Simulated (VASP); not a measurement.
Ni2S3:

```xyz
5
Lattice="3.9134 0.0000 0.0000 -1.9567 3.3891 0.0000 0.0000 0.0000 6.0886" Properties=species:S:1:pos:R:3 pbc="T T T"
Ni    0.0000    2.2594    1.4917
Ni    1.9567    1.1297    4.5969
S     0.0000    0.0000    0.0000
S     0.0000    2.2594    3.9272
S     1.9567    1.1297    2.1615
```

* Program: VASP 6.6.1
* Task: relaxation of cell and atoms
* Functional: PBE
* Potentials or basis: VASP PAW PBE potentials, release 64 (Ni, S)
* Cutoff: 600 eV
* k mesh: 6 × 6 × 4
* Occupations: gaussian, width 0.1 eV
* Spin: no spin polarisation

At the start: pressure -8.3 GPa; volume 16.15 Å³/atom.

Question: Where does the relaxation end?

Answer: Over 46 steps the energy falls by 268.0 meV/atom and the volume is 15.71 Å³/atom (-2.7 %); space group P-3m1 (No. 164, to 0.1 Å) before and after.

The path:
```csv
step,energy change (eV),largest force (eV/Å),pressure (GPa),volume (Å³)
1,0.0000,0.4042,-8.28,80.75
3,-0.2398,0.3431,0.49,73.28
5,-0.3481,0.4221,1.46,73.03
7,0.5898,3.2681,31.06,69.56
9,-0.4896,1.1042,7.92,72.21
11,-0.5366,1.1808,8.12,72.92
13,-0.5845,1.7283,10.62,75.46
15,-1.0553,1.1348,1.34,83.25
17,-1.1747,0.4767,-3.56,89.01
19,-1.2601,0.0860,-3.21,89.24
21,-1.2675,0.2084,-3.13,89.27
23,-1.2966,0.1282,-0.22,86.81
25,-1.2966,0.1824,0.15,86.44
27,-1.2980,0.1398,-0.03,86.51
29,-1.3011,0.1325,0.10,85.56
31,-1.3025,0.0735,-0.14,85.91
33,-1.3036,0.0350,-0.46,85.96
35,-1.3057,0.1050,0.10,85.15
37,-1.3082,0.1121,0.10,84.69
39,-1.3194,0.1661,0.27,82.63
41,-1.3338,0.2266,0.39,79.72
43,-1.3374,0.1456,-0.42,79.32
45,-1.3399,0.0504,0.08,78.68
46,-1.3400,0.0328,0.17,78.56
```

Final structure:
```
Ni S
1.0
     3.33262    0.00000    0.00000
    -1.66631    2.88614    0.00000
     0.00000    0.00000    8.16728
Ni S
2 3
Direct
  0.33333 0.66667 0.18683
  0.66667 0.33333 0.81317
  0.00000 0.00000 0.00000
  0.33333 0.66667 0.68043
  0.66667 0.33333 0.31957
```

Caveat: a cell axis changed by over 15 % at a fixed basis, so the end point is rough; this functional lacks dispersion, which binds the layers, so the pressure and a relaxed spacing across them are unreliable; the run has no spin polarisation.

The PBE cell relaxation behind this (5 atoms in its input) took 41 min (wall time) on one MPI rank of Intel Xeon 8259CL. Launch command: `mpirun -np 1 vasp_std > vasp.out`. The host was shared with other jobs.
